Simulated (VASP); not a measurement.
# H3Rh in VASP: a series of runs, part 2 of 2

VASP 6.6.1. Earlier steps stand in the parts before.

### Step 4. Relaxation of cell and atoms, PBE

This run uses another cell than the first one, of 5.73 Å³/atom.

The input, INCAR:

```
SYSTEM = H3Rh
ALGO = Normal
EDIFF = 1E-7
EDIFFG = -0.04
ENCUT = 500
GGA = PE
GGA_COMPAT = .False.
IBRION = 2
ISIF = 3
ISMEAR = 0
LASPH = .True.
LCHARG = .False.
LREAL = .False.
LWAVE = .False.
NELM = 120
NELMIN = 4
NSW = 90
PREC = Accurate
SIGMA = 0.1
```

The input, KPOINTS:

```
k-points
0
Gamma
  6 6 6
  0 0 0
```

The input, POSCAR:

```
H3Rh
1.0
    2.8407183300      0.0000000000      0.0000000000
    0.0000000000      2.8407183300      0.0000000000
    0.0000000000      0.0000000000      2.8407183300
H Rh
3 1
Direct
    0.5000000000      0.5000000000      0.0000000000
    0.5000000000      0.0000000000      0.5000000000
    0.0000000000      0.5000000000      0.5000000000
    0.0000000000      0.0000000000      0.0000000000
```

Potentials or basis: VASP PAW PBE potentials, release 64 (H, Rh_pv).

Started as:

```bash
$ cat potpaw_PBE.64/H/POTCAR potpaw_PBE.64/Rh_pv/POTCAR > POTCAR
$ mpirun -np 1 vasp_std > vasp.out
```

OUTCAR:

```text
SYSTEM = H3Rh
   EDIFF = 1E-7
   EDIFFG = -0.04
   ENCUT = 500
   GGA = PE
   IBRION = 2
   ISIF = 3
   ISMEAR = 0
   LASPH = .True.
   LREAL = .False.
   NELM = 120
   NELMIN = 4
   NSW = 90
   PREC = Accurate

 ion  position               nearest neighbor table
   1  0.500  0.500  0.000-   4 2.01   4 2.01   4 2.01   4 2.01
   2  0.500  0.000  0.500-   4 2.01   4 2.01   4 2.01   4 2.01
   3  0.000  0.500  0.500-   4 2.01   4 2.01   4 2.01   4 2.01
   4  0.000  0.000  0.000-   1 2.01   2 2.01   3 2.01   2 2.01   3 2.01   1 2.01   3 2.01   3 2.01
                             1 2.01   2 2.01   2 2.01   1 2.01

  LATTYP: Found a simple cubic cell.
 ALAT       =     2.8407183300

  Lattice vectors:

 A1 = (   2.8407183300,   0.0000000000,   0.0000000000)
 A2 = (   0.0000000000,   2.8407183300,   0.0000000000)
 A3 = (   0.0000000000,   0.0000000000,   2.8407183300)

Analysis of symmetry for initial positions (statically):
=====================================================================
 Subroutine PRICEL returns:
 Original cell was already a primitive cell.

 Routine SETGRP: Setting up the symmetry group for a
 simple cubic supercell.

 Subroutine GETGRP returns: Found 48 space group operations
 (whereof 48 operations were pure point group operations)
 out of a pool of 48 trial point group operations.

The static configuration has the point symmetry O_h .

Analysis of symmetry for dynamics (positions and initial velocities):
=====================================================================
 Subroutine PRICEL returns:
 Original cell was already a primitive cell.

 Routine SETGRP: Setting up the symmetry group for a
 simple cubic supercell.

 Subroutine GETGRP returns: Found 48 space group operations
 (whereof 48 operations were pure point group operations)
 out of a pool of 48 trial point group operations.
[... 182 lines left out ...]
  free  energy   TOTEN  =       -16.5788896887 eV

  energy  without entropy=      -16.5769259683  energy(sigma->0) =      -16.57790783

--------------------------------------- Ionic step        2  -------------------------------------------

 number of electron      17.9999993 magnetization

 Free energy of the ion-electron system (eV)
  ---------------------------------------------------
  ext. energy  EPLUGINS =         0.00000000
  ---------------------------------------------------
  free energy    TOTEN  =       -16.57960823 eV

  energy without entropy =      -16.57764448  energy(sigma->0) =      -16.57862636

 E-fermi :   8.8652     XC(G=0): -12.7167

 val. band max:        8.7967971580   @ k =   0.5000   0.3333   0.0000
 cond. band min:       9.1591891954   @ k =   0.3333   0.3333   0.0000
 fundamental gap:      0.3623920374
 Fermi energy:         8.8652002374

 k-point     1 :       0.0000    0.0000    0.0000
  band No.  band energies     occupation
      1     -38.2226      2.00000
      2     -38.2226      2.00000
      3     -38.2226      2.00000
      4      -3.9826      2.00000
      5       2.3732      2.00000
      6       2.3732      2.00000
      7       7.4154      2.00000
      8       7.4154      2.00000
      9       7.4154      2.00000
     10      13.9112      0.00000
     11      13.9112      0.00000
     12      17.8009      0.00000
     13      17.8009      0.00000
[... 290 lines left out ...]
  band No.  band energies     occupation
      1     -38.4130      2.00000
      2     -38.4130      2.00000
      3     -38.4130      2.00000
      4       1.0953      2.00000
      5       1.0953      2.00000
      6       1.0953      2.00000
      7       8.5609      1.99998
      8       8.5609      1.99998
      9      13.1982      0.00000
     10      13.8328      0.00000
     11      13.8328      0.00000
     12      13.8328      0.00000
     13      13.9350      0.00000

------------------------ aborting loop because EDIFF is reached ----------------------------------------

  FORCE on cell =-STRESS in cart. coord.  units (eV):
  Direction    XX          YY          ZZ          XY          YZ          ZX
  --------------------------------------------------------------------------------------
  -------------------------------------------------------------------------------------
  Total        0.0163262      0.0163262      0.0163262      0.0000000     -0.0000000      0.0000000
  in kB        1.1496440      1.1496440      1.1496440      0.0000000     -0.0000000      0.0000000
  external PRESSURE =       1.1496440 kB  Pullay stress =       0.0000000 kB

 VOLUME and BASIS-vectors are now :
 -----------------------------------------------------------------------------
  energy-cutoff  :      500.00
  volume of cell :       22.75
      direct lattice vectors                 reciprocal lattice vectors
     2.833634887 -0.000000000  0.000000000     0.352903617  0.000000000  0.000000000
     0.000000000  2.833634887  0.000000000     0.000000000  0.352903617  0.000000000
    -0.000000000 -0.000000000  2.833634887    -0.000000000  0.000000000  0.352903617

 POSITION                                       TOTAL-FORCE (eV/Angst)
 -----------------------------------------------------------------------------------
      1.41682      1.41682      0.00000         0.000000      0.000000      0.000000
      1.41682     -0.00000      1.41682        -0.000000     -0.000000      0.000000
     -0.00000      1.41682      1.41682        -0.000000      0.000000      0.000000
      0.00000      0.00000      0.00000        -0.000000     -0.000000      0.000000
 -----------------------------------------------------------------------------------
    total drift:                                0.000000      0.000000      0.000000

  FREE ENERGIE OF THE ION-ELECTRON SYSTEM (eV)
  ---------------------------------------------------
  free  energy   TOTEN  =       -16.5796082342 eV

  energy  without entropy=      -16.5776444822  energy(sigma->0) =      -16.57862636

 reached required accuracy - stopping structural energy minimisation
```

OSZICAR:

```text
N       E                     dE             d eps       ncg     rms          rms(c)
DAV:   1     0.124328124416E+03    0.12433E+03   -0.10774E+04   520   0.140E+03
DAV:   2    -0.150739716904E+02   -0.13940E+03   -0.13594E+03   555   0.375E+02
DAV:   3    -0.172190560246E+02   -0.21451E+01   -0.21319E+01   628   0.515E+01
[... 14 lines left out ...]
DAV:   3    -0.165797015017E+02    0.11760E-02   -0.29563E-03   550   0.741E-01    0.105E-01
DAV:   4    -0.165796048097E+02    0.96692E-04   -0.40944E-04   555   0.181E-01    0.168E-02
DAV:   5    -0.165796048646E+02   -0.54913E-07   -0.12062E-05   540   0.312E-02    0.128E-02
DAV:   6    -0.165796082540E+02   -0.33895E-05   -0.16228E-06   535   0.180E-02    0.122E-03
DAV:   7    -0.165796082342E+02    0.19847E-07   -0.48299E-08   401   0.223E-03
   2 F= -.16579608E+02 E0= -.16578626E+02  d E =-.718546E-03
```

CONTCAR:

```text
H3Rh
   1.00000000000000
     2.8336348868452244   -0.0000000000000000    0.0000000000000000
     0.0000000000000000    2.8336348868452244    0.0000000000000000
    -0.0000000000000000   -0.0000000000000000    2.8336348868452244
  H               Rh
     3     1
Direct
     0.5000000000000000    0.5000000000000000    0.0000000000000000
     0.5000000000000000    0.0000000000000000    0.5000000000000000
     0.0000000000000000    0.5000000000000000    0.5000000000000000
     0.0000000000000000    0.0000000000000000    0.0000000000000000

  0.00000000E+00  0.00000000E+00  0.00000000E+00
  0.00000000E+00  0.00000000E+00  0.00000000E+00
  0.00000000E+00  0.00000000E+00  0.00000000E+00
  0.00000000E+00  0.00000000E+00  0.00000000E+00
```

Run time: 19 s. Hardware: 1 thread of Intel Xeon 8259CL, shared host; peak memory 0.14 GiB.

What came out:

* Free energy: -16.5796 eV
* Relaxed volume: 5.69 Å³/atom
* Relaxed cell: a = 2.834 Å, b = 2.834 Å, c = 2.834 Å, α = 90.00°, β = 90.00°, γ = 90.00°
* Space group after relaxing (to 0.1 Å): Pm-3m (No. 221)
* Energy gained by relaxing: 0.2 meV/atom
* Ionic steps: 2
* Pressure after relaxing: 0.1 GPa
* Band gap on the k mesh: zero (bands 9 and 10 overlap by 4.74 eV)

Step by step:
| step | energy change (eV) | largest force (eV/Å) | pressure (GPa) | volume (Å³) |
| --- | --- | --- | --- | --- |
| 1 | 0.0000 | 0.0000 | -1.45 | 22.92 |
| 2 | -0.0007 | 0.0000 | 0.11 | 22.75 |

Final structure:
```
H Rh
1.0
     2.83363    0.00000    0.00000
     0.00000    2.83363    0.00000
     0.00000    0.00000    2.83363
H Rh
3 1
Direct
  0.50000 0.50000 0.00000
  0.50000 0.00000 0.50000
  0.00000 0.50000 0.50000
  0.00000 0.00000 0.00000
```

Caveat: the k points lie up to 0.37 Å⁻¹ apart in the final cell, too coarse for converged energies and pressures of a metal.

### Step 5. Single point, PBE

The input, INCAR:

```
PREC = Accurate
ENCUT = 500
EDIFF = 1E-6
ISMEAR = 0
SIGMA = 0.1
LREAL = F
LASPH = T
NELM = 120
ALGO = Normal
ISIF = 2
LWAVE = F
LCHARG = F
GGA = PE
NBANDS = 17
GGA_COMPAT = F
```

The input, KPOINTS:

```
Automatic mesh
0
Gamma
  16 16 16
```

The input, POSCAR:

```
H3Rh
1.0
    2.8359335008      0.0000000000      0.0000000000
    0.0000000000      2.8359335008      0.0000000000
    0.0000000000      0.0000000000      2.8359335008
H Rh
3 1
Direct
    0.5000000000      0.5000000000      0.0000000000
    0.5000000000      0.0000000000      0.5000000000
    0.0000000000      0.5000000000      0.5000000000
    0.0000000000      0.0000000000      0.0000000000
```

Potentials or basis: VASP PAW PBE potentials, release 64 (H, Rh_pv).

Started as:

```bash
$ cat potpaw_PBE.64/H/POTCAR potpaw_PBE.64/Rh_pv/POTCAR > POTCAR
$ mpirun -np 1 vasp_std > vasp.out
```

OUTCAR:

```text
PREC = Accurate
   ENCUT = 500
   EDIFF = 1E-6
   ISMEAR = 0
   LREAL = F
   LASPH = T
   NELM = 120
   ISIF = 2
   GGA = PE

 ion  position               nearest neighbor table
   1  0.500  0.500  0.000-   4 2.01   4 2.01   4 2.01   4 2.01
   2  0.500  0.000  0.500-   4 2.01   4 2.01   4 2.01   4 2.01
   3  0.000  0.500  0.500-   4 2.01   4 2.01   4 2.01   4 2.01
   4  0.000  0.000  0.000-   1 2.01   2 2.01   3 2.01   2 2.01   3 2.01   1 2.01   3 2.01   3 2.01
                             1 2.01   2 2.01   2 2.01   1 2.01

  LATTYP: Found a simple cubic cell.
 ALAT       =     2.8359335008

  Lattice vectors:

 A1 = (   2.8359335008,   0.0000000000,   0.0000000000)
 A2 = (   0.0000000000,   2.8359335008,   0.0000000000)
 A3 = (   0.0000000000,   0.0000000000,   2.8359335008)

Analysis of symmetry for initial positions (statically):
=====================================================================
 Subroutine PRICEL returns:
 Original cell was already a primitive cell.

 Routine SETGRP: Setting up the symmetry group for a
 simple cubic supercell.

 Subroutine GETGRP returns: Found 48 space group operations
 (whereof 48 operations were pure point group operations)
 out of a pool of 48 trial point group operations.

The static configuration has the point symmetry O_h .

Analysis of symmetry for dynamics (positions and initial velocities):
=====================================================================
 Subroutine PRICEL returns:
 Original cell was already a primitive cell.

 Routine SETGRP: Setting up the symmetry group for a
 simple cubic supercell.

 Subroutine GETGRP returns: Found 48 space group operations
 (whereof 48 operations were pure point group operations)
 out of a pool of 48 trial point group operations.

The dynamic configuration has the point symmetry O_h .

 Subroutine INISYM returns: Found 48 space group operations
 (whereof 48 operations are pure point group operations),
 and found     1 'primitive' translations

[... 119 lines left out ...]
  volume/ion in A,a.u.               =       5.70        38.48
  Fermi-wavevector in a.u.,A,eV,Ry     =   1.512875  2.858919 31.140876  2.288790
  Thomas-Fermi vector in A             =   2.622741
   LORBIT       =      0    0 simple, 1 ext, 2 COOP (PROOUT), +10 PAW based schemes
   GGA     = PE    functional components
   LHFCALC =     F    Hartree Fock is set to
   AEXX    =    0.0000 exact exchange contribution
   IVDW    =     0    specifies the selected vdW correction
   LEPSILON=     F    determine dielectric tensor
   LRPA    =     F    only Hartree local field effects (RPA)
 non-spin polarized calculation
 Gauss-broadening in eV      SIGMA  =   0.10
  energy-cutoff  :      500.00
  volume of cell :       22.81
 maximum number of plane-waves:       595
 NGX is ok and might be reduce to    24

 number of electron      17.9999993 magnetization

 Free energy of the ion-electron system (eV)
  ---------------------------------------------------
  ext. energy  EPLUGINS =         0.00000000
  ---------------------------------------------------
  free energy    TOTEN  =       -16.55562159 eV

  energy without entropy =      -16.55301369  energy(sigma->0) =      -16.55431764

 E-fermi :   8.8574     XC(G=0): -12.7047

 val. band max:        8.8506370712   @ k =   0.5000   0.4375   0.1875
 cond. band min:       8.8615039591   @ k =   0.5000   0.3750   0.1250
 fundamental gap:      0.0108668879
 Fermi energy:         8.8574269900

 k-point     1 :       0.0000    0.0000    0.0000
  band No.  band energies     occupation
      1     -38.2567      2.00000
      2     -38.2567      2.00000
      3     -38.2567      2.00000
      4      -3.9925      2.00000
      5       2.3553      2.00000
      6       2.3553      2.00000
[... 457 lines left out ...]
      4       0.2459      2.00000
      5       0.4970      2.00000
      6       4.1169      2.00000
[... 9 lines left out ...]
     16      26.0391      0.00000
     17      27.9129      0.00000

 [... further k-points ...]

------------------------ aborting loop because EDIFF is reached ----------------------------------------

  FORCE on cell =-STRESS in cart. coord.  units (eV):
  Direction    XX          YY          ZZ          XY          YZ          ZX
  --------------------------------------------------------------------------------------
  -------------------------------------------------------------------------------------
  Total       -0.0351992     -0.0351992     -0.0351992      0.0000000      0.0000000     -0.0000000
  in kB       -2.4726103     -2.4726103     -2.4726103      0.0000000      0.0000000     -0.0000000
  external PRESSURE =      -2.4726103 kB  Pullay stress =       0.0000000 kB

 VOLUME and BASIS-vectors are now :
 -----------------------------------------------------------------------------
  energy-cutoff  :      500.00
  volume of cell :       22.81
      direct lattice vectors                 reciprocal lattice vectors
     2.835933501  0.000000000  0.000000000     0.352617577  0.000000000  0.000000000
     0.000000000  2.835933501  0.000000000     0.000000000  0.352617577  0.000000000
     0.000000000  0.000000000  2.835933501     0.000000000  0.000000000  0.352617577

 POSITION                                       TOTAL-FORCE (eV/Angst)
 -----------------------------------------------------------------------------------
      1.41797      1.41797      0.00000         0.000000      0.000000      0.000000
      1.41797      0.00000      1.41797         0.000000      0.000000      0.000000
      0.00000      1.41797      1.41797         0.000000      0.000000      0.000000
      0.00000      0.00000      0.00000         0.000000      0.000000      0.000000
 -----------------------------------------------------------------------------------
    total drift:                                0.000000      0.000000      0.000000

  FREE ENERGIE OF THE ION-ELECTRON SYSTEM (eV)
  ---------------------------------------------------
  free  energy   TOTEN  =       -16.5556215930 eV

  energy  without entropy=      -16.5530136867  energy(sigma->0) =      -16.55431764
```

stdout:

```text
POSCAR found type information on POSCAR H Rh
 POSCAR found :  2 types and       4 ions
 scaLAPACK will be used
 LDA part: xc-table for (Slater+PW92), standard interpolation
 POSCAR, INCAR and KPOINTS ok, starting setup
 FFT: planning ... GRIDC
 FFT: planning ... GRID_SOFT
 FFT: planning ... GRID
 WAVECAR not read
 entering main loop
```

It took 62 s on 1 thread of Intel Xeon 8259CL, shared host; peak memory 0.18 GiB.

What came out:

```
Free energy            : -16.5556 eV
Pressure               : -0.2 GPa
Band gap on the k mesh : zero (bands 9 and 10 overlap by 4.76 eV)
```

### Step 6. Relaxation of cell and atoms, PBE

The input, INCAR:

```
SYSTEM = H3Rh
PREC = Accurate
ENCUT = 500
EDIFF = 1E-7
ISMEAR = 0
SIGMA = 0.1
LREAL = .FALSE.
LASPH = .TRUE.
NELM = 120
ALGO = Normal
ISIF = 3
LWAVE = .FALSE.
LCHARG = .FALSE.
GGA = PE
IBRION = 2
NSW = 100
EDIFFG = -0.01
GGA_COMPAT = .FALSE.
NELMIN = 4
```

The input, KPOINTS:

```
regular mesh
0
G
  16 16 16
  0 0 0
```

The input, POSCAR:

```
H3Rh
1.0
    2.8353251490      0.0000000000      0.0000000000
    0.0000000000      2.8353251490      0.0000000000
    0.0000000000      0.0000000000      2.8353251490
H Rh
3 1
Direct
    0.5000000000      0.5000000000      0.0000000000
    0.5000000000      0.0000000000      0.5000000000
    0.0000000000      0.5000000000      0.5000000000
    0.0000000000      0.0000000000      0.0000000000
```

Potentials or basis: VASP PAW PBE potentials, release 64 (H, Rh_pv).

Started as:

```bash
$ cat potpaw_PBE.64/H/POTCAR potpaw_PBE.64/Rh_pv/POTCAR > POTCAR
$ mpirun -np 1 vasp_std > vasp.out
```

Wall time 43 s (1 thread of Intel Xeon 8259CL, shared host); peak memory 0.17 GiB.

Results (log left out):

```yaml
Free_energy: -16.5556 eV
Pressure_after_relaxing: -0.1 GPa
Band_gap_on_the_k_mesh: zero (bands 9 and 10 overlap by 4.76 eV)
```

Final structure:
```yaml
crystal:
  lattice:
    - [2.83533, 0.00000, 0.00000]
    - [0.00000, 2.83533, 0.00000]
    - [0.00000, 0.00000, 2.83533]
  atoms:
    - { symbol: H, position: [0.50000, 0.50000, 0.00000] }
    - { symbol: H, position: [0.50000, 0.00000, 0.50000] }
    - { symbol: H, position: [0.00000, 0.50000, 0.50000] }
    - { symbol: Rh, position: [0.00000, 0.00000, 0.00000] }
```

Levels at points of the mesh, in eV from the Fermi level:
```tsv
k point	band 5	band 6	band 7	band 8	band 9	band 10	band 11	band 12	band 13
(0.00, 0.00, 0.00)	-6.51	-6.51	-1.48	-1.48	-1.48	5.01	5.01	8.90	8.90
(0.50, 0.00, 0.00)	-8.61	-4.94	-3.07	-3.07	-1.34	0.63	1.10	11.86	14.29
(0.50, 0.50, 0.00)	-4.77	-4.74	-4.74	-2.74	-2.74	-0.44	4.09	5.83	12.79
(0.50, 0.50, 0.50)	-7.78	-7.78	-0.34	-0.34	4.31	4.93	4.93	5.04	5.04
```

Caveat: the relaxation stopped at its first step, so nothing moved.

### Step 7. Overview

```tsv
task	cell	k mesh	gap on the mesh (eV)	pressure (GPa)
single point	a = 2.835 Å, 4 atoms	6 × 6 × 6	none	-0.3
single point	a = 2.840, b = 2.840, c = 2.841 Å, 4 atoms	4 × 4 × 6	none	-0.2
relaxation of cell and atoms	relaxed from a = 2.841 Å, 4 atoms	6 × 6 × 6	none	0.1
single point	a = 2.836 Å, 4 atoms	16 × 16 × 16	none	-0.2
relaxation of cell and atoms	relaxed from a = 2.835 Å, 4 atoms	16 × 16 × 16	none	-0.1
```

Alike in all rows: level PBE; potentials or basis VASP PAW PBE potentials, release 64 (H, Rh_pv); no spin polarisation; cutoff (eV) 500; smearing gaussian 0.1 eV.

Caveats: some runs use coarse meshes; the relaxation stopped at its first step, so nothing moved (at least some runs).

Absolute energies hang on the potentials; compare differences alone.

The gap in the log of VASP goes by the Fermi energy; the results here count the filled bands.